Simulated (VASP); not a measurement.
# Ca (I4/mmm) in VASP: a series of runs

Ca is run at these levels: LDA; tasks: single point.

All numbers are computed with VASP 6.6.1; they aren't measurements. Logs are shortened: lines on timing, memory, paths and dates and some standing lists are left out, and cuts for length are marked.

## 1. The cell of the first run

Symmetry: I4/mmm, No. 139, tetragonal system. Conventional cell: a = 4.256 Å, b = 4.256 Å, c = 4.480 Å, α = 90.00°, β = 90.00°, γ = 90.00°. Ca (site symmetry 4/mmm) has 14 Ca at 3.75 to 4.48 Å within 4.9 Å.

## 2. Single point, LDA (strain -0.050 along x and y, +0.000 along z)

Contents of INCAR:

```
PREC     = Accurate       # precision mode
ENCUT    = 520            # plane-wave cutoff, eV
EDIFF    = 1E-7           # SCF threshold, eV
ISMEAR   = 0              # smearing method
SIGMA    = 0.15           # smearing width, eV
LREAL    = False          # projectors in reciprocal space
LASPH    = True           # aspherical terms in the spheres
NELM     = 60             # most SCF steps
ALGO     = Fast           # electronic algorithm
ISIF     = 2              # what is computed and relaxed
LWAVE    = False          # write WAVECAR
LCHARG   = False          # write CHGCAR
GGA      = CA             # functional
NBANDS   = 11             # bands
```

Contents of KPOINTS:

```
Automatic mesh
0
Gamma
  16 16 16
```

Contents of POSCAR:

```
Ca
1.0
   -2.1280000000      2.1280000000      2.2400000000
    2.1280000000     -2.1280000000      2.2400000000
    2.1280000000      2.1280000000     -2.2400000000
Ca
1
Direct
    0.0000000000      0.0000000000      0.0000000000
```

Potentials or basis: VASP PAW LDA potentials, release 64 (Ca_sv).

Started as:

```bash
> cat potpaw_LDA.64/Ca_sv/POTCAR > POTCAR
> mpirun -np 1 vasp_std > vasp.out
```

OUTCAR:

```text
PREC = Accurate
   ENCUT = 520
   EDIFF = 1E-7
   ISMEAR = 0
   LREAL = False
   LASPH = True
   NELM = 60
   ISIF = 2
   GGA = CA

 ion  position               nearest neighbor table
   1  0.000  0.000  0.000-

  LATTYP: Found a body centered tetragonal cell.
 ALAT       =     4.2560000000
 C/A-ratio  =     1.0526315789

  Lattice vectors:

 A1 = (  -2.1280000000,   2.1280000000,   2.2400000000)
 A2 = (   2.1280000000,  -2.1280000000,   2.2400000000)
 A3 = (   2.1280000000,   2.1280000000,  -2.2400000000)

Analysis of symmetry for initial positions (statically):
=====================================================================
 Subroutine PRICEL returns:
 Original cell was already a primitive cell.

 Routine SETGRP: Setting up the symmetry group for a
 body centered tetragonal supercell.

 Subroutine GETGRP returns: Found 16 space group operations
 (whereof 16 operations were pure point group operations)
 out of a pool of 16 trial point group operations.

The static configuration has the point symmetry D_4h.

Analysis of symmetry for dynamics (positions and initial velocities):
=====================================================================
 Subroutine PRICEL returns:
 Original cell was already a primitive cell.

 Routine SETGRP: Setting up the symmetry group for a
 body centered tetragonal supercell.

 Subroutine GETGRP returns: Found 16 space group operations
 (whereof 16 operations were pure point group operations)
 out of a pool of 16 trial point group operations.

The dynamic configuration has the point symmetry D_4h.

 Subroutine INISYM returns: Found 16 space group operations
 (whereof 16 operations are pure point group operations),
 and found     1 'primitive' translations

----------------------------------------------------------------------------------------

                                     Primitive cell

  volume of cell :      40.5743

  direct lattice vectors                    reciprocal lattice vectors
    -2.128000000  2.128000000  2.240000000     0.000000000  0.234962406  0.223214286
     2.128000000 -2.128000000  2.240000000     0.234962406  0.000000000  0.223214286
     2.128000000  2.128000000 -2.240000000     0.234962406  0.234962406  0.000000000

  length of vectors
     3.751582066  3.751582066  3.751582066     0.324086330  0.324086330  0.332287021

  position of ions in fractional coordinates (direct lattice)
     0.000000000  0.000000000  0.000000000

  ion indices of the primitive-cell ions
   primitive index   ion index
                 1           1

----------------------------------------------------------------------------------------

 KPOINTS: Automatic mesh

Automatic generation of k-mesh.
 Grid dimensions read from file:
 generate k-points for:   16   16   16

 Generating k-lattice:

  Cartesian coordinates                     Fractional coordinates (reciprocal lattice)
     0.000000000  0.014685150  0.013950893     0.062500000  0.000000000 -0.000000000
     0.014685150  0.000000000  0.013950893     0.000000000  0.062500000 -0.000000000
     0.014685150  0.014685150  0.000000000     0.000000000  0.000000000  0.062500000

  Length of vectors
     0.020255396  0.020255396  0.020767939

  Shift w.r.t. Gamma in fractional coordinates (k-lattice)
     0.000000000  0.000000000  0.000000000

 Subroutine IBZKPT returns following result:
 ===========================================

 Found    349 irreducible k-points:

 Following reciprocal coordinates:
            Coordinates               Weight
  0.000000  0.000000  0.000000      1.000000
  0.062500  0.000000  0.000000      8.000000
  0.125000  0.000000  0.000000      8.000000
  0.187500  0.000000 -0.000000      8.000000
  0.250000  0.000000  0.000000      8.000000
  0.312500  0.000000  0.000000      8.000000
[... 16 lines left out ...]
 -0.125000  0.062500  0.000000     16.000000
 -0.062500  0.062500  0.000000      4.000000
 [... further k-points ...]
   k-points           NKPTS =    349   k-points in BZ     NKDIM =    349   number of bands    NBANDS=     11
   number of dos      NEDOS =    301   number of ions     NIONS =      1
   total plane-waves  NPLWV =  21952
   dimension x,y,z NGX =    28 NGY =   28 NGZ =   28
   dimension x,y,z NGXF=    56 NGYF=   56 NGZF=   56
   ions per type =               1
   NGX,Y,Z   is equivalent  to a cutoff of  12.41, 12.41, 12.41 a.u.
   NGXF,Y,Z  is equivalent  to a cutoff of  24.82, 24.82, 24.82 a.u.
 SYSTEM =  unknown system
   PREC   = accura    normal or accurate (medium, high low for compatibility)
   ISTART =      0    job   : 0-new  1-cont  2-samecut
   ICHARG =      2    charge: 1-file 2-atom 10-const
   ISPIN  =      1    spin polarized calculation?
   LNONCOLLINEAR =      F non collinear calculations
   LSORBIT =      F    spin-orbit coupling
   LASPH  =      T    aspherical Exc in radial PAW
   ENCUT  =  520.0 eV  38.22 Ry    6.18 a.u.   6.98  6.98  6.98*2*pi/ulx,y,z
   NELM   =     60;   NELMIN=  2; NELMDL= -5     # of ELM steps
   EDIFF  = 0.1E-06   stopping-criterion for ELM
   LREAL  =      F    real-space projection
   EDIFFG = 0.1E-05   stopping-criterion for IOM
   NSW    =      0    number of steps for IOM
   IBRION =     -1    ionic relax: 0-MD 1-quasi-New 2-CG
   NFREE  =      0    steps in history (QN), initial steepest desc. (CG)
   ISIF   =      2    stress and relaxation
   ISYM   =      2    0-nonsym 1-usesym 2-fastsym
   POTIM  = 0.5000    time-step for ionic-motion
   TEBEG  =    0.0;   TEEND  =   0.0 temperature during run
   PSTRESS=    0.0 pullay stress
   NELECT =      10.0000    total number of electrons
   NUPDOWN=      -1.0000    fix difference up-down
   EMIN   =  10.00;   EMAX   =-10.00  energy-range for DOS
   EFERMI =   0.00;   METHOD = LEGACY
   ISMEAR =     0;   SIGMA  =   0.15  broadening in eV -4-tet -1-fermi 0-gaus
   EFERMI_NEDOS =   21; number of points for ismear=-14 and -15
   IALGO  =     68    algorithm
   IMIX   =      4    mixing-type and parameters
     AMIX     =   0.40;   BMIX     =  1.00
     AMIX_MAG =   1.60;   BMIX_MAG =  1.00
  volume/ion in A,a.u.               =      40.57       273.81
  Fermi-wavevector in a.u.,A,eV,Ry     =   1.026418  1.939649 14.334209  1.053535
  Thomas-Fermi vector in A             =   2.160310
   LORBIT       =      0    0 simple, 1 ext, 2 COOP (PROOUT), +10 PAW based schemes
   GGA     = CA    functional components
   LHFCALC =     F    Hartree Fock is set to
   AEXX    =    0.0000 exact exchange contribution
   IVDW    =     0    specifies the selected vdW correction
   LEPSILON=     F    determine dielectric tensor
   LRPA    =     F    only Hartree local field effects (RPA)
 non-spin polarized calculation
 RMM-DIIS sequential band-by-band and
 Gauss-broadening in eV      SIGMA  =   0.15
  energy-cutoff  :      520.00
  volume of cell :       40.57
 maximum number of plane-waves:      1109
   NGX = 13   NGY = 13   NGZ = 13

 number of electron      10.0000001 magnetization

 Free energy of the ion-electron system (eV)
  ---------------------------------------------------
  ext. energy  EPLUGINS =         0.00000000
  ---------------------------------------------------
  free energy    TOTEN  =        -2.19076332 eV

  energy without entropy =       -2.17396479  energy(sigma->0) =       -2.18236406

 E-fermi :   1.9928     XC(G=0):  -8.0901

 val. band max:        1.9850700076   @ k =  -0.2500   0.5000   0.2500
 cond. band min:       1.9984464833   @ k =  -0.1875  -0.4375   0.0625
 fundamental gap:      0.0133764757
 Fermi energy:         1.9927501209

 k-point     1 :       0.0000    0.0000    0.0000
  band No.  band energies     occupation
      1     -39.5217      2.00000
      2     -20.7261      2.00000
      3     -20.7261      2.00000
      4     -20.7183      2.00000
      5      -2.1446      2.00000
      6       4.1390      0.00000
      7       4.1390      0.00000
      8       4.3700      0.00000
      9       5.1647      0.00000
     10       5.4575      0.00000
     11      12.1486      0.00000

 k-point     2 :       0.0625    0.0000    0.0000
  band No.  band energies     occupation
      1     -39.5210      2.00000
      2     -20.7307      2.00000
      3     -20.7282      2.00000
      4     -20.7203      2.00000
      5      -2.0721      2.00000
      6       4.1157      0.00000
      7       4.1403      0.00000
      8       4.3816      0.00000
      9       5.1252      0.00000
     10       5.4394      0.00000
     11      12.1582      0.00000

 k-point     3 :       0.1250    0.0000    0.0000
  band No.  band energies     occupation
      1     -39.5189      2.00000
      2     -20.7483      2.00000
      3     -20.7340      2.00000
      4     -20.7213      2.00000
      5      -1.8578      2.00000
      6       4.0151      0.00000
      7       4.0726      0.00000
      8       4.4963      0.00000
      9       5.0420      0.00000
     10       5.4109      0.00000
     11      11.8988      0.00000

 k-point     4 :       0.1875    0.0000   -0.0000
  band No.  band energies     occupation
      1     -39.5159      2.00000
      2     -20.7759      2.00000
      3     -20.7427      2.00000
      4     -20.7214      2.00000
      5      -1.5109      2.00000
      6       3.7854      0.00000
      7       3.9242      0.00000
      8       4.7443      0.00000
      9       5.0036      0.00000
     10       5.3996      0.00000
     11      11.0159      0.00000

 k-point     5 :       0.2500    0.0000    0.0000
  band No.  band energies     occupation
      1     -39.5122      2.00000
      2     -20.8085      2.00000
      3     -20.7530      2.00000
      4     -20.7213      2.00000
      5      -1.0480      2.00000
      6       3.4444      0.00000
      7       3.7487      0.00000
      8       5.0348      0.00000
      9       5.0883      0.00000
     10       5.4159      0.00000
     11       9.9431      0.00000
[... 211 lines left out ...]
 k-point    21 :      -0.2500    0.0625    0.0000
  band No.  band energies     occupation
      1     -39.5136      2.00000
      2     -20.7957      2.00000
      3     -20.7471      2.00000
      4     -20.7242      2.00000
      5      -1.2284      2.00000
      6       3.5898      0.00000
      7       3.8163      0.00000
      8       4.9236      0.00000
      9       5.0016      0.00000
     10       5.4328      0.00000
     11      10.4767      0.00000

 k-point    22 :      -0.1875    0.0625    0.0000
  band No.  band energies     occupation
      1     -39.5170      2.00000
      2     -20.7665      2.00000
      3     -20.7368      2.00000
      4     -20.7240      2.00000
      5      -1.6370      2.00000
      6       3.8616      0.00000
      7       4.0071      0.00000
      8       4.6138      0.00000
      9       5.0373      0.00000
     10       5.3875      0.00000
     11      11.5080      0.00000

 k-point    23 :      -0.1250    0.0625    0.0000
  band No.  band energies     occupation
      1     -39.5195      2.00000
      2     -20.7443      2.00000
      3     -20.7291      2.00000
      4     -20.7231      2.00000
      5      -1.9213      2.00000
      6       4.0138      0.00000
      7       4.1678      0.00000
      8       4.3968      0.00000
      9       5.1290      0.00000
     10       5.3701      0.00000
     11      12.2100      0.00000

 k-point    24 :      -0.0625    0.0625    0.0000
  band No.  band energies     occupation
      1     -39.5209      2.00000
      2     -20.7326      2.00000
      3     -20.7263      2.00000
      4     -20.7207      2.00000
      5      -2.0684      2.00000
      6       4.0868      0.00000
      7       4.1959      0.00000
      8       4.3397      0.00000
      9       5.1724      0.00000
     10       5.4023      0.00000
     11      12.2506      0.00000

 [... further k-points ...]

------------------------ aborting loop because EDIFF is reached ----------------------------------------

  FORCE on cell =-STRESS in cart. coord.  units (eV):
  Direction    XX          YY          ZZ          XY          YZ          ZX
  --------------------------------------------------------------------------------------
  -------------------------------------------------------------------------------------
  Total       -0.3195660     -0.3195660     -0.2952928      0.0000000      0.0000000      0.0000000
  in kB      -12.6188552    -12.6188552    -11.6603669      0.0000000      0.0000000      0.0000000
  external PRESSURE =     -12.2993591 kB  Pullay stress =       0.0000000 kB

 VOLUME and BASIS-vectors are now :
 -----------------------------------------------------------------------------
  energy-cutoff  :      520.00
  volume of cell :       40.57
      direct lattice vectors                 reciprocal lattice vectors
    -2.128000000  2.128000000  2.240000000     0.000000000  0.234962406  0.223214286
     2.128000000 -2.128000000  2.240000000     0.234962406  0.000000000  0.223214286
     2.128000000  2.128000000 -2.240000000     0.234962406  0.234962406  0.000000000

 POSITION                                       TOTAL-FORCE (eV/Angst)
 -----------------------------------------------------------------------------------
      0.00000      0.00000      0.00000         0.000000      0.000000     -0.000000
 -----------------------------------------------------------------------------------
    total drift:                                0.000000      0.000000      0.000000

  FREE ENERGIE OF THE ION-ELECTRON SYSTEM (eV)
  ---------------------------------------------------
  free  energy   TOTEN  =        -2.1907633245 eV

  energy  without entropy=       -2.1739647893  energy(sigma->0) =       -2.18236406
```

Wall time 80 s (1 thread of AMD EPYC 9R45 (Zen 5), shared host); peak memory 0.23 GiB.

Results:

* Free energy: -2.1908 eV
* Pressure: -1.2 GPa
* Band gap on the k mesh: zero (bands 5 and 6 overlap by 0.31 eV)

Stress tensor (GPa, compression positive):
```
-1.26  0.00  0.00
 0.00 -1.26  0.00
 0.00  0.00 -1.17
```

Caveat: the cell differs from its parent crystal (strain -0.050 along x and y, +0.000 along z).

## 3. Single point, LDA (strain -0.050 along x and y, +0.050 along z)

Contents of INCAR:

```
SYSTEM = Ca
PREC     = Accurate       ! precision mode
ENCUT    = 520            ! plane-wave cutoff, eV
EDIFF    = 1E-6           ! SCF threshold, eV
ISMEAR   = 0              ! smearing method
SIGMA    = 0.15           ! smearing width, eV
LREAL    = .FALSE.        ! projectors in reciprocal space
LASPH    = .TRUE.         ! aspherical terms in the spheres
NELM     = 60             ! most SCF steps
ALGO     = Fast           ! electronic algorithm
ISIF     = 2              ! what is computed and relaxed
LWAVE    = .FALSE.        ! write WAVECAR
LCHARG   = .FALSE.        ! write CHGCAR
NBANDS   = 11             ! bands
```

Contents of KPOINTS:

```
regular mesh
0
G
  16 16 16
  0 0 0
```

Contents of POSCAR:

```
Ca
1.0
   -2.1280000000      2.1280000000      2.3520000000
    2.1280000000     -2.1280000000      2.3520000000
    2.1280000000      2.1280000000     -2.3520000000
Ca
1
Direct
    0.0000000000      0.0000000000      0.0000000000
```

Potentials or basis: VASP PAW LDA potentials, release 64 (Ca_sv).

Started as:

```bash
> cat potpaw_LDA.64/Ca_sv/POTCAR > POTCAR
> mpirun -np 1 vasp_std > vasp.out
```

Run time: 67 s. Hardware: 1 thread of AMD EPYC 9R45 (Zen 5), shared host; peak memory 0.23 GiB.

The run converged. Its results:

| Item | Value |
| --- | --- |
| Free energy | -2.1729 eV |
| Pressure | -1.9 GPa |
| Band gap on the k mesh | zero (bands 5 and 6 overlap by 0.32 eV) |

Stress tensor (GPa, compression positive):
```
-1.94  0.00  0.00
 0.00 -1.94  0.00
 0.00  0.00 -1.71
```

Levels at points of the mesh, in eV from the Fermi level:
```tsv
k point	band 3	band 4	band 5	band 6	band 7	band 8
(0.00, 0.00, 0.00)	-22.84	-22.83	-4.04	2.05	2.05	2.45
(0.50, 0.00, 0.00)	-22.88	-22.83	-1.00	-0.06	1.43	2.82
(0.50, 0.50, 0.00)	-22.88	-22.85	-0.80	0.26	0.90	3.43
(0.50, 0.50, 0.50)	-22.93	-22.93	-0.10	0.13	2.88	3.92
```

Caveat: the cell differs from its parent crystal (strain -0.050 along x and y, +0.050 along z).

## 4. Single point, LDA (strain +0.050 along x and y, -0.050 along z)

Contents of INCAR:

```
SYSTEM = Ca
PREC = Accurate
ENCUT = 520
EDIFF = 1E-6
ISMEAR = 0
SIGMA = 0.15
LREAL = .False.
LASPH = .True.
NELM = 80
ALGO = Fast
ISIF = 2
LWAVE = .False.
LCHARG = .False.
NBANDS = 11
```

Contents of KPOINTS:

```
regular mesh
0
Gamma
  16 16 16
  0 0 0
```

Contents of POSCAR:

```
Ca
1.0
   -2.3520000000      2.3520000000      2.1280000000
    2.3520000000     -2.3520000000      2.1280000000
    2.3520000000      2.3520000000     -2.1280000000
Ca
1
Direct
    0.0000000000      0.0000000000      0.0000000000
```

Started as:

```bash
> cat potpaw_LDA.64/Ca_sv/POTCAR > POTCAR
> mpirun -np 1 vasp_std > vasp.out
```

It took 81 s on 1 thread of AMD EPYC 9R45 (Zen 5), shared host; peak memory 0.26 GiB.

It converged, with:

* Free energy: -2.1028 eV
* Pressure: -2.9 GPa
* Band gap on the k mesh: zero (bands 5 and 6 overlap by 0.52 eV)

Stress tensor (GPa, compression positive):
```
-2.98  0.00  0.00
 0.00 -2.98  0.00
 0.00  0.00 -2.78
```

Levels at points of the mesh, in eV from the Fermi level:
| k point | band 2 | band 3 | band 4 | band 5 | band 6 | band 7 | band 8 | band 9 |
| --- | --- | --- | --- | --- | --- | --- | --- | --- |
| (0.00, 0.00, 0.00) | -23.09 | -23.09 | -23.09 | -3.87 | 1.74 | 2.17 | 2.17 | 2.66 |
| (0.50, 0.00, 0.00) | -23.19 | -23.12 | -23.09 | -0.81 | 0.07 | 1.03 | 2.86 | 3.37 |
| (0.50, 0.50, 0.00) | -23.18 | -23.12 | -23.08 | -1.06 | -0.23 | 1.54 | 2.52 | 3.04 |
| (0.50, 0.50, 0.50) | -23.16 | -23.16 | -23.15 | 0.03 | 0.17 | 3.01 | 3.01 | 3.60 |

Caveat: the cell differs from its parent crystal (strain +0.050 along x and y, -0.050 along z).

## 5. Overview

| cell | further INCAR settings | gap on the mesh (eV) | pressure (GPa) |
| --- | --- | --- | --- |
| a = 3.752 Å, angles 110.9, 110.9, 106.7°, 1 atom | ALGO = Fast; EDIFF = 1e-07; NBANDS = 11 | none | -1.2 |
| a = 3.820 Å, angles 112.3, 112.3, 104.0°, 1 atom | ALGO = Fast; EDIFF = 1e-06; NBANDS = 11 | none | -1.9 |
| a = 3.949 Å, angles 106.9, 106.9, 114.8°, 1 atom | ALGO = Fast; EDIFF = 1e-06; NBANDS = 11 | none | -2.9 |

Alike in all rows: task single point; level LDA; potentials or basis VASP PAW LDA potentials, release 64 (Ca_sv); no spin polarisation; k mesh 16 × 16 × 16; cutoff (eV) 520; smearing gaussian 0.15 eV.

Absolute energies hang on the potentials; compare differences alone.
